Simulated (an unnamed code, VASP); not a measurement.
## One calculation of MgSi7O15, two programs

```
Si Mg O
1.0
     0.00000    5.08139    7.09441
     5.08139    0.00000    7.09441
     5.08139    5.08139    0.00000
Si Mg O
7 1 15
Direct
  0.24109 0.25329 0.45517
  0.74286 0.74822 0.95100
  0.10072 0.63821 0.08760
  0.57472 0.16520 0.61500
  0.42058 0.83664 0.37612
  0.92793 0.31541 0.89089
  0.02956 0.97899 0.27255
  0.53716 0.47853 0.78107
  0.09384 0.23133 0.67470
  0.58333 0.74216 0.16464
  0.08671 0.80614 0.15638
  0.39856 0.27902 0.48914
  0.91282 0.76330 0.97409
  0.21000 0.85746 0.40024
  0.73644 0.31135 0.94175
  0.04750 0.15697 0.08933
  0.52652 0.69365 0.57080
  0.36245 0.06831 0.33666
  0.86725 0.54831 0.85383
  0.34556 0.42194 0.83112
  0.79855 0.09260 0.44632
  0.10567 0.46620 0.29027
  0.60379 0.96848 0.79420
```

Alike in both runs: task single point; functional r2SCANh; k mesh 1 × 1 × 1; occupations fermi-dirac, width 0.01 eV; no spin polarisation.

|  | VASP | unnamed code |
| --- | --- | --- |
| version | VASP 6.6.1 | unnamed code |
| potentials or method | VASP PAW PBE potentials, release 64 (Si, Mg, O) | plane-wave PAW DFT |
| plane-wave cutoff (eV) | 580 | 500 |
| valence electrons in the cell | 120 | 128 |

```tsv
	VASP	unnamed code	unnamed code less VASP
gap on the k mesh at the Fermi level (eV)	2.56	2.54	-0.011
rms of the force components (eV/Å)	0.211	0.226	+0.0155
```

VASP's potentials were made for PBE, not for r2SCANh. Atom by atom the forces differ by 0.036 eV/Å (rms over components). VASP's potentials hold 120 valence electrons a cell and the unnamed code's 128, so a difference there can come from the potentials and not from the codes.

Cost of the runs:

|  | VASP | unnamed code |
| --- | --- | --- |
| wall time | not given | 18 s |
| run on | 1 core | 8 threads |
| processor | Intel Xeon 8259CL | Intel Xeon at 2.5 GHz (Skylake/Cascade Lake) |
| launch command | `mpirun -np 1 vasp_gam > vasp.out` | `dft run input.yaml --threads 8 --pin off --max-ram 19783MiB --backend cpu --events-out ev --progress --plain --runs-dir out` |

Each run was timed once on a host shared with other jobs, which can slow it. A time includes anything else that the run computed. The unnamed code was a development build. These times show the scale of the cost.
